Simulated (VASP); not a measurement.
# PbS2 (Fm-3m) in VASP: further runs

The runs below take PbS2 through single point, with PBEsol.

All numbers are computed with VASP 6.6.1; they aren't measurements. Logs are shortened: lines on timing, memory, paths and dates and some standing lists are left out, and cuts for length are marked.

### 1 The cell of the first run

The structure is cubic, space group Fm-3m (No. 225). The conventional cell has a = 7.064 Å, b = 7.064 Å, c = 7.064 Å, α = 90.00°, β = 90.00°, γ = 90.00°. Within 4.0 Å of Pb (site symmetry m-3m) lie 8 S at 3.06 Å. Within 4.0 Å of S (site symmetry -43m) lie 4 Pb at 3.06 Å and 6 S at 3.53 Å.

### 2 Single point, PBEsol

INCAR reads:

```
ALGO = Normal ; EDIFF = 1E-6
ENCUT = 500 ; GGA = PS
GGA_COMPAT = False ; ISIF = 2
ISMEAR = 0 ; LASPH = True
LCHARG = False ; LREAL = False
LWAVE = False ; NBANDS = 20
NELM = 120 ; PREC = Accurate
SIGMA = 0.05
```

KPOINTS reads:

```
k-points
0
Gamma
  4 4 4
```

POSCAR reads:

```
PbS2
1.0
    0.0000000000      3.5321560515      3.5321560515
    3.5321560515      0.0000000000      3.5321560515
    3.5321560515      3.5321560515      0.0000000000
Pb S
1 2
Direct
    0.0000000000      0.0000000000      0.0000000000
    0.2500000000      0.2500000000      0.2500000000
    0.7500000000      0.7500000000      0.7500000000
```

Potentials or basis: VASP PAW PBE potentials, release 64 (Pb_d, S).

On the command line:

```bash
cat potpaw_PBE.64/Pb_d/POTCAR potpaw_PBE.64/S/POTCAR > POTCAR
mpirun -np 1 vasp_std > vasp.out
```

OUTCAR:

```text
EDIFF = 1E-6
   ENCUT = 500
   GGA = PS
   ISIF = 2
   ISMEAR = 0
   LASPH = True
   LREAL = False
   NELM = 120
   PREC = Accurate

 ion  position               nearest neighbor table
   1  0.000  0.000  0.000-   2 3.06   3 3.06   3 3.06   3 3.06   3 3.06   2 3.06   2 3.06   2 3.06

   2  0.250  0.250  0.250-   1 3.06   1 3.06   1 3.06   1 3.06
   3  0.750  0.750  0.750-   1 3.06   1 3.06   1 3.06   1 3.06

  LATTYP: Found a face centered cubic cell.
 ALAT       =     7.0643121030

  Lattice vectors:

 A1 = (   0.0000000000,   3.5321560515,   3.5321560515)
 A2 = (   3.5321560515,   0.0000000000,   3.5321560515)
 A3 = (   3.5321560515,   3.5321560515,   0.0000000000)

Analysis of symmetry for initial positions (statically):
=====================================================================
 Subroutine PRICEL returns:
 Original cell was already a primitive cell.

 Routine SETGRP: Setting up the symmetry group for a
 face centered cubic supercell.

 Subroutine GETGRP returns: Found 48 space group operations
 (whereof 48 operations were pure point group operations)
 out of a pool of 48 trial point group operations.

The static configuration has the point symmetry O_h .

Analysis of symmetry for dynamics (positions and initial velocities):
=====================================================================
 Subroutine PRICEL returns:
 Original cell was already a primitive cell.

 Routine SETGRP: Setting up the symmetry group for a
 face centered cubic supercell.

 Subroutine GETGRP returns: Found 48 space group operations
 (whereof 48 operations were pure point group operations)
 out of a pool of 48 trial point group operations.

The dynamic configuration has the point symmetry O_h .

 Subroutine INISYM returns: Found 48 space group operations
 (whereof 48 operations are pure point group operations),
 and found     1 'primitive' translations

----------------------------------------------------------------------------------------

                                     Primitive cell

  volume of cell :      88.1353

[... 64 lines left out ...]
   PREC   = accura    normal or accurate (medium, high low for compatibility)
   ISTART =      0    job   : 0-new  1-cont  2-samecut
   ICHARG =      2    charge: 1-file 2-atom 10-const
   ISPIN  =      1    spin polarized calculation?
   LNONCOLLINEAR =      F non collinear calculations
   LSORBIT =      F    spin-orbit coupling
   LASPH  =      T    aspherical Exc in radial PAW
   ENCUT  =  500.0 eV  36.75 Ry    6.06 a.u.   9.11  9.11  9.11*2*pi/ulx,y,z
   NELM   =    120;   NELMIN=  2; NELMDL= -5     # of ELM steps
   EDIFF  = 0.1E-05   stopping-criterion for ELM
   LREAL  =      F    real-space projection
   EDIFFG = 0.1E-04   stopping-criterion for IOM
   NSW    =      0    number of steps for IOM
   IBRION =     -1    ionic relax: 0-MD 1-quasi-New 2-CG
   NFREE  =      0    steps in history (QN), initial steepest desc. (CG)
   ISIF   =      2    stress and relaxation
   ISYM   =      2    0-nonsym 1-usesym 2-fastsym
   POTIM  = 0.5000    time-step for ionic-motion
   TEBEG  =    0.0;   TEEND  =   0.0 temperature during run
   PSTRESS=    0.0 pullay stress
   NELECT =      26.0000    total number of electrons
   NUPDOWN=      -1.0000    fix difference up-down
   EMIN   =  10.00;   EMAX   =-10.00  energy-range for DOS
   EFERMI =   0.00;   METHOD = LEGACY
   ISMEAR =     0;   SIGMA  =   0.05  broadening in eV -4-tet -1-fermi 0-gaus
   EFERMI_NEDOS =   21; number of points for ismear=-14 and -15
   IALGO  =     38    algorithm
   IMIX   =      4    mixing-type and parameters
     AMIX     =   0.40;   BMIX     =  1.00
     AMIX_MAG =   1.60;   BMIX_MAG =  1.00
  volume/ion in A,a.u.               =      29.38       198.26
  Fermi-wavevector in a.u.,A,eV,Ry     =   1.089807  2.059436 16.159343  1.187678
  Thomas-Fermi vector in A             =   2.226018
   LORBIT       =      0    0 simple, 1 ext, 2 COOP (PROOUT), +10 PAW based schemes
   GGA     = PS    functional components
   LHFCALC =     F    Hartree Fock is set to
   AEXX    =    0.0000 exact exchange contribution
   IVDW    =     0    specifies the selected vdW correction
   LEPSILON=     F    determine dielectric tensor
   LRPA    =     F    only Hartree local field effects (RPA)
 non-spin polarized calculation
 Gauss-broadening in eV      SIGMA  =   0.05
  energy-cutoff  :      500.00
  volume of cell :       88.14
 maximum number of plane-waves:      2252
   NGX = 19   NGY = 19   NGZ = 19

 number of electron      26.0000003 magnetization

 Free energy of the ion-electron system (eV)
  ---------------------------------------------------
  ext. energy  EPLUGINS =         0.00000000
  ---------------------------------------------------
  free energy    TOTEN  =       -11.58215904 eV

  energy without entropy =      -11.56946289  energy(sigma->0) =      -11.57581096

 E-fermi :   2.4571     XC(G=0):  -8.9016

 val. band max:        2.4412330144   @ k =   0.5000   0.2500   0.0000
 cond. band min:       2.5033712172   @ k =  -0.2500   0.2500   0.0000
 fundamental gap:      0.0621382028
 Fermi energy:         2.4571249831

 k-point     1 :       0.0000    0.0000    0.0000
  band No.  band energies     occupation
      1     -13.4228      2.00000
      2     -13.4228      2.00000
      3     -13.4228      2.00000
      4     -13.3977      2.00000
      5     -13.3977      2.00000
      6      -9.8912      2.00000
[... 173 lines left out ...]
     19      11.8737      0.00000
     20      11.8737      0.00000

------------------------ aborting loop because EDIFF is reached ----------------------------------------

  FORCE on cell =-STRESS in cart. coord.  units (eV):
  Direction    XX          YY          ZZ          XY          YZ          ZX
  --------------------------------------------------------------------------------------
  -------------------------------------------------------------------------------------
  Total       -3.4941698     -3.4941698     -3.4941698      0.0000000      0.0000000      0.0000000
  in kB      -63.5191885    -63.5191885    -63.5191885      0.0000000      0.0000000      0.0000000
  external PRESSURE =     -63.5191885 kB  Pullay stress =       0.0000000 kB

 VOLUME and BASIS-vectors are now :
 -----------------------------------------------------------------------------
  energy-cutoff  :      500.00
  volume of cell :       88.14
      direct lattice vectors                 reciprocal lattice vectors
     0.000000000  3.532156051  3.532156051    -0.141556600  0.141556600  0.141556600
     3.532156051  0.000000000  3.532156051     0.141556600 -0.141556600  0.141556600
     3.532156051  3.532156051  0.000000000     0.141556600  0.141556600 -0.141556600

 POSITION                                       TOTAL-FORCE (eV/Angst)
 -----------------------------------------------------------------------------------
      0.00000      0.00000      0.00000        -0.000000      0.000000     -0.000000
      1.76608      1.76608      1.76608        -0.000000     -0.000000     -0.000000
      5.29823      5.29823      5.29823         0.000000      0.000000      0.000000
 -----------------------------------------------------------------------------------
    total drift:                               -0.000000      0.000000      0.000000

  FREE ENERGIE OF THE ION-ELECTRON SYSTEM (eV)
  ---------------------------------------------------
  free  energy   TOTEN  =       -11.5821590390 eV

  energy  without entropy=      -11.5694628890  energy(sigma->0) =      -11.57581096
```

Run time: 15 s. Hardware: 1 thread of Intel Xeon 8481C, shared host; peak memory 0.2 GiB.

What came out:

| Item | Value |
| --- | --- |
| Free energy | -11.5822 eV |
| Pressure | -6.4 GPa |
| Band gap on the k mesh | zero (bands 13 and 14 overlap by 1.08 eV) |

Caveat: the k points lie up to 0.39 Å⁻¹ apart, too coarse for converged energies and pressures of a metal; the PAW data sets were made with another functional, which shifts forces and pressure a little; spin-orbit coupling is left out, which moves the levels of the heavy elements.

### 3 Single point, PBEsol

This run uses another cell than the first one, of 24.46 Å³/atom.

INCAR reads:

```
SYSTEM = PbS2
ALGO     = Normal         ! electronic algorithm
EDIFF    = 1E-6           ! SCF threshold, eV
ENCUT    = 500            ! plane-wave cutoff, eV
GGA      = PS             ! functional
GGA_COMPAT= .False.      
ISIF     = 2              ! what is computed and relaxed
ISMEAR   = 0              ! smearing method
LASPH    = .True.         ! aspherical terms in the spheres
LCHARG   = .False.        ! write CHGCAR
LREAL    = .False.        ! projectors in reciprocal space
LWAVE    = .False.        ! write WAVECAR
NBANDS   = 20             ! bands
NELM     = 120            ! most SCF steps
PREC     = Accurate       ! precision mode
SIGMA    = 0.05           ! smearing width, eV
```

KPOINTS reads:

```
k-points
0
Gamma
  4 4 4
  0 0 0
```

POSCAR reads:

```
PbS2
1.0
    0.0000000000      3.3229603326      3.3229603326
    3.3229603326      0.0000000000      3.3229603326
    3.3229603326      3.3229603326      0.0000000000
Pb S
1 2
Direct
    0.0000000000      0.0000000000      0.0000000000
    0.2500000000      0.2500000000      0.2500000000
    0.7500000000      0.7500000000      0.7500000000
```

Potentials or basis: VASP PAW PBE potentials, release 64 (Pb_d, S).

On the command line:

```bash
cat potpaw_PBE.64/Pb_d/POTCAR potpaw_PBE.64/S/POTCAR > POTCAR
mpirun -np 1 vasp_std > vasp.out
```

OUTCAR:

```text
SYSTEM = PbS2
   EDIFF = 1E-6
   ENCUT = 500
   GGA = PS
   ISIF = 2
   ISMEAR = 0
   LASPH = .True.
   LREAL = .False.
   NELM = 120
   PREC = Accurate

 ion  position               nearest neighbor table
   1  0.000  0.000  0.000-   3 2.88   3 2.88   3 2.88   2 2.88   3 2.88   2 2.88   2 2.88   2 2.88

   2  0.250  0.250  0.250-   1 2.88   1 2.88   1 2.88   1 2.88
   3  0.750  0.750  0.750-   1 2.88   1 2.88   1 2.88   1 2.88

  LATTYP: Found a face centered cubic cell.
 ALAT       =     6.6459206652
[... 359 lines left out ...]

  FORCE on cell =-STRESS in cart. coord.  units (eV):
  Direction    XX          YY          ZZ          XY          YZ          ZX
  --------------------------------------------------------------------------------------
  -------------------------------------------------------------------------------------
  Total       -0.0289175     -0.0289175     -0.0289175      0.0000000      0.0000000     -0.0000000
  in kB       -0.6313436     -0.6313436     -0.6313436      0.0000000      0.0000000     -0.0000000
  external PRESSURE =      -0.6313436 kB  Pullay stress =       0.0000000 kB

 VOLUME and BASIS-vectors are now :
 -----------------------------------------------------------------------------
  energy-cutoff  :      500.00
  volume of cell :       73.38
      direct lattice vectors                 reciprocal lattice vectors
     0.000000000  3.322960333  3.322960333    -0.150468242  0.150468242  0.150468242
     3.322960333  0.000000000  3.322960333     0.150468242 -0.150468242  0.150468242
     3.322960333  3.322960333  0.000000000     0.150468242  0.150468242 -0.150468242

 POSITION                                       TOTAL-FORCE (eV/Angst)
 -----------------------------------------------------------------------------------
      0.00000      0.00000      0.00000        -0.000000      0.000000      0.000000
      1.66148      1.66148      1.66148        -0.000000     -0.000000     -0.000000
      4.98444      4.98444      4.98444         0.000000      0.000000      0.000000
 -----------------------------------------------------------------------------------
    total drift:                               -0.000000      0.000000      0.000000

  FREE ENERGIE OF THE ION-ELECTRON SYSTEM (eV)
  ---------------------------------------------------
  free  energy   TOTEN  =       -11.9307982989 eV

  energy  without entropy=      -11.9160834524  energy(sigma->0) =      -11.92344088
```

Run time: 12 s. Hardware: 1 thread of Intel Xeon 8481C, shared host; peak memory 0.2 GiB.

Results:

| Property | Result |
| --- | --- |
| Free energy | -11.9308 eV |
| Pressure | -0.1 GPa |
| Band gap on the k mesh | zero (bands 13 and 14 overlap by 1.43 eV) |

Levels at points of the mesh, in eV from the Fermi level:
```
           k point  band 11  band 12  band 13  band 14  band 15  band 16
(0.00, 0.00, 0.00)    -2.32    -1.13    -1.13    -1.13     2.64     2.64
(0.50, 0.00, 0.00)    -2.61    -1.62    -1.62     0.86     4.89     4.89
(0.50, 0.50, 0.00)    -1.08     0.25     0.25     0.50     3.67     6.42
```

Caveat: the k points lie up to 0.41 Å⁻¹ apart, too coarse for converged energies and pressures of a metal; the PAW data sets were made with another functional, which shifts forces and pressure a little; spin-orbit coupling is left out, which moves the levels of the heavy elements.

### 4 Single point, PBEsol (21.72 Å³/atom)

This run uses another cell than the first one, of 21.72 Å³/atom.

INCAR reads:

```
ALGO = Normal
EDIFF = 1E-6
ENCUT = 500
GGA = PS
GGA_COMPAT = False
ISIF = 2
ISMEAR = -1
LASPH = True
LCHARG = False
LREAL = False
LWAVE = False
NBANDS = 20
NELM = 120
PREC = Accurate
SIGMA = 0.15
```

KPOINTS reads:

```
k-points
0
Gamma
  12 12 12
```

POSCAR reads:

```
PbS2
1.0
    0.0000000000      3.1940000000      3.1940000000
    3.1940000000      0.0000000000      3.1940000000
    3.1940000000      3.1940000000      0.0000000000
Pb S
1 2
Direct
    0.0000000000      0.0000000000      0.0000000000
    0.2500000000      0.2500000000      0.2500000000
    0.7500000000      0.7500000000      0.7500000000
```

On the command line:

```bash
cat potpaw_PBE.64/Pb_d/POTCAR potpaw_PBE.64/S/POTCAR > POTCAR
mpirun -np 1 vasp_std > vasp.out
```

Wall time 61 s (1 thread of Intel Xeon 8481C, shared host); peak memory 0.25 GiB.

It converged, with:

| Quantity | Value |
| --- | --- |
| Free energy | -11.8837 eV |
| Pressure | 9.0 GPa |
| Band gap on the k mesh | zero (bands 13 and 14 overlap by 1.70 eV) |

Levels at points of the mesh, in eV from the Fermi level:
```csv
k point,band 10,band 11,band 12,band 13,band 14,band 15,band 16,band 17
"(0.00, 0.00, 0.00)",-2.74,-2.74,-1.43,-1.43,-1.43,2.39,2.39,2.39
"(0.50, 0.00, 0.00)",-3.37,-3.04,-1.98,-1.98,1.19,5.08,5.08,6.44
"(0.50, 0.50, 0.00)",-4.99,-1.23,0.26,0.26,0.51,4.09,6.87,6.87
```

Caveat: the cell stands under pressure; the PAW data sets were made with another functional, which shifts forces and pressure a little; spin-orbit coupling is left out, which moves the levels of the heavy elements.

### 5 Overview

```csv
cell,k mesh,smearing,gap on the mesh (eV),pressure (GPa)
"a = 4.995 Å, angles 60.0°, 3 atoms",4 × 4 × 4,gaussian 0.05 eV,none,-6.4
"a = 4.699 Å, angles 60.0°, 3 atoms",4 × 4 × 4,gaussian 0.05 eV,none,-0.1
"a = 4.517 Å, angles 60.0°, 3 atoms",12 × 12 × 12,fermi-dirac 0.15 eV,none,9.0
```

Alike in all rows: task single point; level PBEsol; potentials or basis VASP PAW PBE potentials, release 64 (Pb_d, S); no spin polarisation; cutoff (eV) 500.

Caveats: some runs use coarse meshes; the PAW data sets were made with another functional, which shifts forces and pressure a little; spin-orbit coupling is left out, which moves the levels of the heavy elements; the cell stands under pressure (at least some runs).

Absolute energies hang on the potentials; compare differences alone.

The gap in the log of VASP goes by the Fermi energy; the results here count the filled bands.